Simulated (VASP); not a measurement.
Input of a VASP 6.6.1 run:

INCAR

```
SYSTEM = ScZn
PREC = Accurate
ENCUT = 600
EDIFF = 1E-6
ISMEAR = -1
SIGMA = 0.15
LREAL = .False.
LASPH = .True.
NELM = 80
ALGO = Normal
ISIF = 3
LWAVE = .False.
LCHARG = .False.
GGA = CA
IBRION = 2
NSW = 80
EDIFFG = -0.001
PSTRESS = 30.0
```

File KPOINTS:

```
Automatic mesh
0
Gamma
  14 14 14
  0 0 0
```

The input POSCAR:

```
ScZn
1.0
    3.2570241457      0.0000000000      0.0000000000
    0.0000000000      3.2570241457      0.0000000000
    0.0000000000      0.0000000000      3.2570241457
Sc Zn
1 1
Direct
    0.0000000000      0.0000000000      0.0000000000
    0.5000000000      0.5000000000      0.5000000000
```

Potentials or basis: VASP PAW LDA potentials, release 64 (Sc_sv, Zn).

Command:

```bash
$ cat potpaw_LDA.64/Sc_sv/POTCAR potpaw_LDA.64/Zn/POTCAR > POTCAR
$ mpirun -np 1 vasp_std > vasp.out
```

(1) Estimate the band gap on the k mesh.

(2) Predict the space group after relaxing (to 0.1 Å).

(3) Predict the relaxed cell.

(4) Predict the relaxed volume.

Results:

(1) zero (an odd number of electrons rules out a gap without spin polarisation).

(2) Pm-3m (No. 221).

(3) a = 3.228 Å, b = 3.228 Å, c = 3.228 Å, α = 90.00°, β = 90.00°, γ = 90.00°.

(4) 16.82 Å³/atom.

Caveat: the cell is relaxed towards a set pressure, so the run minimises the enthalpy, not the energy.

The LDA cell relaxation behind this (2 atoms in its input) took 4.8 min (wall time) on one MPI rank of Intel Xeon Platinum 8259CL (Skylake/Cascade Lake). The host was shared with other jobs, which can slow a run.
